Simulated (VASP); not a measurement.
Write the native input for VASP 6.6.1 that does the following.

```yaml
Task: single point
Functional: PBE
Potentials_or_basis: VASP PAW PBE potentials, release 64 (Cd, Se)
Cutoff: 500 eV
k_mesh: 6 × 6 × 4
Occupations: fermi-dirac, width 0.05 eV
Spin: no spin polarisation
Dipole_correction: no
Further_INCAR_settings: ALGO = Normal; EDIFF = 1e-06; NBANDS = 26
```

The structure of CdSe lies in POSCAR:

```
CdSe
1.0
    4.3860000000      0.0000000000      0.0000000000
   -2.1930000000      3.7983871800      0.0000000000
    0.0000000000      0.0000000000      7.0200000000
Cd Se
2 2
Direct
    0.3333333333      0.6666666667      0.0000000000
    0.6666666667      0.3333333333      0.5000000000
    0.3333333333      0.6666666667      0.3850000000
    0.6666666667      0.3333333333      0.8850000000
```

One way to write it, as run:

INCAR

```
SYSTEM = CdSe
PREC     = Accurate       ! precision mode
ENCUT    = 500            ! plane-wave cutoff, eV
EDIFF    = 1E-6           ! SCF threshold, eV
ISMEAR   = -1             ! smearing method
SIGMA    = 0.05           ! smearing width, eV
LREAL    = .FALSE.        ! projectors in reciprocal space
LASPH    = .TRUE.         ! aspherical terms in the spheres
NELM     = 120            ! most SCF steps
ALGO     = Normal         ! electronic algorithm
ISIF     = 2              ! what is computed and relaxed
LWAVE    = .FALSE.        ! write WAVECAR
LCHARG   = .FALSE.        ! write CHGCAR
GGA      = PE             ! functional
NBANDS   = 26             ! bands
GGA_COMPAT= .FALSE.
```

KPOINTS

```
regular mesh
0
G
  6 6 4
  0 0 0
```

Potentials or basis: VASP PAW PBE potentials, release 64 (Cd, Se).

Command:

```bash
$ cat potpaw_PBE.64/Cd/POTCAR potpaw_PBE.64/Se/POTCAR > POTCAR
$ mpirun -np 1 vasp_std > vasp.out
```

It gave:

The pressure is 1.1 GPa and the largest force is 0.142 eV/Å. The band gap on the k mesh is 0.57 eV.

Caveat: semilocal functionals underestimate gaps, and a narrow one can read as zero.

Run time: 62 s on 1 thread of Intel(R) Xeon(R) Processor (Emerald Rapids) (shared host), peak memory 0.24 GiB.
